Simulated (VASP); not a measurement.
# Ni (Im-3m) in VASP: a series of runs, part 2 of 2

VASP 6.6.1.

**6. Single point, PBEsol**

This run uses another cell than the first one, of 10.41 Å³/atom, 0.962 times its volume.

INCAR

```
SYSTEM = Ni
PREC     = Accurate       ! precision mode
ENCUT    = 520            ! plane-wave cutoff, eV
EDIFF    = 1E-6           ! SCF threshold, eV
ISMEAR   = -1             ! smearing method
SIGMA    = 0.1            ! smearing width, eV
LREAL    = .False.        ! projectors in reciprocal space
LASPH    = .True.         ! aspherical terms in the spheres
NELM     = 60             ! most SCF steps
ALGO     = Normal         ! electronic algorithm
ISIF     = 2              ! what is computed and relaxed
LWAVE    = .False.        ! write WAVECAR
LCHARG   = .False.        ! write CHGCAR
GGA      = PS             ! functional
NBANDS   = 11             ! bands
```

KPOINTS

```
regular mesh
0
Gamma
  26 26 26
  0 0 0
```

POSCAR

```
Ni
1.0
   -1.3756716208      1.3756716208      1.3756716208
    1.3756716208     -1.3756716208      1.3756716208
    1.3756716208      1.3756716208     -1.3756716208
Ni
1
Direct
    0.0000000000      0.0000000000      0.0000000000
```

Potentials or basis: VASP PAW PBE potentials, release 64 (Ni).

On the command line:

```bash
> cat potpaw_PBE.64/Ni/POTCAR > POTCAR
> mpirun -np 1 vasp_std > vasp.out
```

OUTCAR:

```text
SYSTEM = Ni
   PREC = Accurate
   ENCUT = 520
   EDIFF = 1E-6
   ISMEAR = -1
   LREAL = .False.
   LASPH = .True.
   NELM = 60
   ISIF = 2
   GGA = PS

 ion  position               nearest neighbor table
   1  0.000  0.000  0.000-

  LATTYP: Found a body centered cubic cell.
 ALAT       =     2.7513432416

  Lattice vectors:

 A1 = (  -1.3756716208,   1.3756716208,   1.3756716208)
 A2 = (   1.3756716208,  -1.3756716208,   1.3756716208)
 A3 = (   1.3756716208,   1.3756716208,  -1.3756716208)

Analysis of symmetry for initial positions (statically):
=====================================================================
 Subroutine PRICEL returns:
 Original cell was already a primitive cell.

 Routine SETGRP: Setting up the symmetry group for a
 body centered cubic supercell.

 Subroutine GETGRP returns: Found 48 space group operations
 (whereof 48 operations were pure point group operations)
 out of a pool of 48 trial point group operations.

The static configuration has the point symmetry O_h .

Analysis of symmetry for dynamics (positions and initial velocities):
=====================================================================
 Subroutine PRICEL returns:
 Original cell was already a primitive cell.

 Routine SETGRP: Setting up the symmetry group for a
 body centered cubic supercell.

 Subroutine GETGRP returns: Found 48 space group operations
 (whereof 48 operations were pure point group operations)
 out of a pool of 48 trial point group operations.

The dynamic configuration has the point symmetry O_h .

 Subroutine INISYM returns: Found 48 space group operations
 (whereof 48 operations are pure point group operations),
 and found     1 'primitive' translations

----------------------------------------------------------------------------------------

                                     Primitive cell

[... 105 lines left out ...]
   IALGO  =     38    algorithm
   IMIX   =      4    mixing-type and parameters
     AMIX     =   0.40;   BMIX     =  1.00
     AMIX_MAG =   1.60;   BMIX_MAG =  1.00
  volume/ion in A,a.u.               =      10.41        70.27
  Fermi-wavevector in a.u.,A,eV,Ry     =   1.615127  3.052148 35.492644  2.608636
  Thomas-Fermi vector in A             =   2.709925
   LORBIT       =      0    0 simple, 1 ext, 2 COOP (PROOUT), +10 PAW based schemes
   GGA     = PS    functional components
   LHFCALC =     F    Hartree Fock is set to
   AEXX    =    0.0000 exact exchange contribution
   IVDW    =     0    specifies the selected vdW correction
   LEPSILON=     F    determine dielectric tensor
   LRPA    =     F    only Hartree local field effects (RPA)
 non-spin polarized calculation
  energy-cutoff  :      520.00
  volume of cell :       10.41
 maximum number of plane-waves:       321
 NGX is ok and might be reduce to    18
   NGX =  9   NGY =  9   NGZ =  9

 number of electron      10.0000011 magnetization

 Free energy of the ion-electron system (eV)
  ---------------------------------------------------
  ext. energy  EPLUGINS =         0.00000000
  ---------------------------------------------------
  free energy    TOTEN  =        -6.05753457 eV

  energy without entropy =       -5.99198062  energy(sigma->0) =       -6.02475759

 E-fermi :   9.6346     XC(G=0): -13.6936

 val. band max:        9.6285018859   @ k =  -0.3846   0.4231   0.2308
 cond. band min:       9.6458947808   @ k =  -0.3846   0.3846   0.1154
 fundamental gap:      0.0173928950
 Fermi energy:         9.6345647105

 k-point     1 :       0.0000    0.0000    0.0000
  band No.  band energies     occupation
      1       0.4516      2.00000
      2       7.6005      2.00000
      3       7.6005      2.00000
      4       7.6005      2.00000
      5       9.0365      1.99496
      6       9.0365      1.99496
      7      36.5440      0.00000
      8      36.5440      0.00000
      9      36.5440      0.00000
     10      41.7489      0.00000
     11      41.7489      0.00000
[... 309 lines left out ...]
 k-point    24 :       0.3846    0.0385    0.0000
  band No.  band energies     occupation
      1       4.8504      2.00000
      2       6.6775      2.00000
      3       8.4570      1.99998
      4       8.9778      1.99719
      5       9.2571      1.95516
      6       9.9273      0.10164
      7      18.7706      0.00000
      8      29.2527      0.00000
      9      30.7123      0.00000
     10      34.6931      0.00000
     11      38.3107      0.00000

 [... further k-points ...]
[... 5 lines left out ...]
  --------------------------------------------------------------------------------------
  -------------------------------------------------------------------------------------
  Total       -0.0030586     -0.0030586     -0.0030586     -0.0000000     -0.0000000     -0.0000000
  in kB       -0.4705722     -0.4705722     -0.4705722     -0.0000000     -0.0000000     -0.0000000
  external PRESSURE =      -0.4705722 kB  Pullay stress =       0.0000000 kB

 VOLUME and BASIS-vectors are now :
 -----------------------------------------------------------------------------
  energy-cutoff  :      520.00
  volume of cell :       10.41
      direct lattice vectors                 reciprocal lattice vectors
    -1.375671621  1.375671621  1.375671621     0.000000000  0.363458832  0.363458832
     1.375671621 -1.375671621  1.375671621     0.363458832  0.000000000  0.363458832
     1.375671621  1.375671621 -1.375671621     0.363458832  0.363458832  0.000000000

 POSITION                                       TOTAL-FORCE (eV/Angst)
 -----------------------------------------------------------------------------------
      0.00000      0.00000      0.00000        -0.000000     -0.000000      0.000000
 -----------------------------------------------------------------------------------
    total drift:                                0.000000      0.000000      0.000000

  FREE ENERGIE OF THE ION-ELECTRON SYSTEM (eV)
  ---------------------------------------------------
  free  energy   TOTEN  =        -6.0575345652 eV

  energy  without entropy=       -5.9919806170  energy(sigma->0) =       -6.02475759
```

OSZICAR:

```text
N       E                     dE             d eps       ncg     rms          rms(c)
DAV:   1     0.283958265402E+02    0.28396E+02   -0.49317E+03 11652   0.126E+03
DAV:   2    -0.627694575312E+01   -0.34673E+02   -0.32904E+02 11614   0.174E+02
DAV:   3    -0.722280056696E+01   -0.94585E+00   -0.92972E+00 12523   0.332E+01
DAV:   4    -0.723029950249E+01   -0.74989E-02   -0.74972E-02 12719   0.268E+00
DAV:   5    -0.723044984712E+01   -0.15034E-03   -0.15034E-03 12831   0.360E-01    0.106E+01
DAV:   6    -0.638162452122E+01    0.84883E+00   -0.14950E+01 13141   0.555E+01    0.545E+00
DAV:   7    -0.608000117091E+01    0.30162E+00   -0.24180E+00 13153   0.207E+01    0.186E+00
DAV:   8    -0.605947955791E+01    0.20522E-01   -0.37060E-02 16128   0.192E+00    0.499E-01
DAV:   9    -0.605752451349E+01    0.19550E-02   -0.11486E-03 15582   0.299E-01    0.568E-02
DAV:  10    -0.605753393337E+01   -0.94199E-05   -0.32629E-05 16871   0.369E-02    0.354E-02
DAV:  11    -0.605753456521E+01   -0.63184E-06   -0.65450E-07  8433   0.127E-02
   1 F= -.60575346E+01 E0= -.60247576E+01  d E =-.655539E-01
```

It took 18 s on 1 thread of Intel Xeon 6975P-C (Granite Rapids), shared host; peak memory 0.17 GiB.

Results:

```
Free energy            : -6.0575 eV
Pressure               : 0.0 GPa
Band gap on the k mesh : zero (band 5 reaches 10.04 eV, above the bottom of band 6 at 8.96 eV)
```

Caveat: the PAW data sets were made with another functional, which shifts forces and pressure a little; the run has no spin polarisation.

**7. Summary**

| task | cell | k mesh | cutoff (eV) | gap on the mesh (eV) | pressure (GPa) |
| --- | --- | --- | --- | --- | --- |
| single point | a = 2.414 Å, angles 109.5°, 1 atom | 18 × 18 × 18 | 520 | none | -8.0 |
| single point | a = 2.445 Å, angles 109.5°, 1 atom | 18 × 18 × 18 | 520 | none | -14.3 |
| single point | a = 2.474 Å, angles 109.5°, 1 atom | 18 × 18 × 18 | 520 | none | -19.2 |
| relaxation of cell and atoms | relaxed from a = 2.422 Å, angles 109.5°, 1 atom | 16 × 16 × 16 | 600 | none | -0.1 |
| single point | a = 2.383 Å, angles 109.5°, 1 atom | 26 × 26 × 26 | 520 | none | 0.0 |

Alike in all rows: level PBEsol; potentials or basis VASP PAW PBE potentials, release 64 (Ni); no spin polarisation; smearing fermi-dirac 0.1 eV.

Caveats: the PAW data sets were made with another functional, which shifts forces and pressure a little; the run has no spin polarisation.

Absolute energies hang on the potentials; compare differences alone.
